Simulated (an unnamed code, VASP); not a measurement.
# Two plane-wave programs on Mg3CO3

```
O Mg C
1.0
     3.00859    0.00000    0.00000
    -1.50429    2.60552    0.00000
     0.00000    0.00000   23.07900
O Mg C
3 3 1
Direct
  0.33333 0.66667 0.17332
  0.00000 0.00000 0.27976
  0.66667 0.33333 0.38785
  0.66667 0.33333 0.22654
  0.33333 0.66667 0.32819
  0.00000 0.00000 0.43672
  0.33333 0.66667 0.55501
```

Alike in both runs: task single point; functional PBE; k mesh 9 × 9 × 1; occupations gaussian, width 0.05 eV; collinear spin.

|  | VASP | unnamed code |
| --- | --- | --- |
| version | VASP 6.6.1 | unnamed code |
| potentials or method | VASP PAW PBE potentials, release 64 (O, Mg, C) | scalar-relativistic, plane waves, PAW |
| plane-wave cutoff (eV) | 520 | 420 |
| valence electrons in the cell | 28 | 52 |

```tsv
	VASP	unnamed code	unnamed code less VASP
gap on the k mesh at the Fermi level (eV)	none	none	-
rms of the force components (eV/Å)	0.897	0.856	-0.0412
net moment per atom (μB)	0.11	0.23	+0.117
size of the moment on the site where the two differ most (μB)	0.00	0.77	+0.764
work function, face that differs most (eV)	10.02	9.50	-0.519
```

The net moments are unlike, so the other rows may belong to different states. Site moments also hang on the region over which each program counts them. A gap of «none» marks a metal or a gap that the smearing closes. VASP's potentials hold 28 valence electrons a cell and the unnamed code's 52, so a difference there can come from the potentials and not from the codes. The unnamed code's warnings: vacuum below fermi.

Run times:

|  | VASP | unnamed code |
| --- | --- | --- |
| wall time | not given | 8.1 s |
| run on | 1 core | 2 threads |
| processor | Intel Xeon Platinum 8559C (Emerald Rapids) | AMD EPYC 9R45 (Zen 5) |
| launch command | `mpirun -np 1 vasp_std > vasp.out` | `dft run input.yaml --threads 2 --pin off --max-ram 6144MiB --backend cpu --events-out ev --progress --plain --runs-dir out` |

Each run was timed once on a shared host, so it is rough. A run may also have computed things that aren't shown. The unnamed code was a development build.
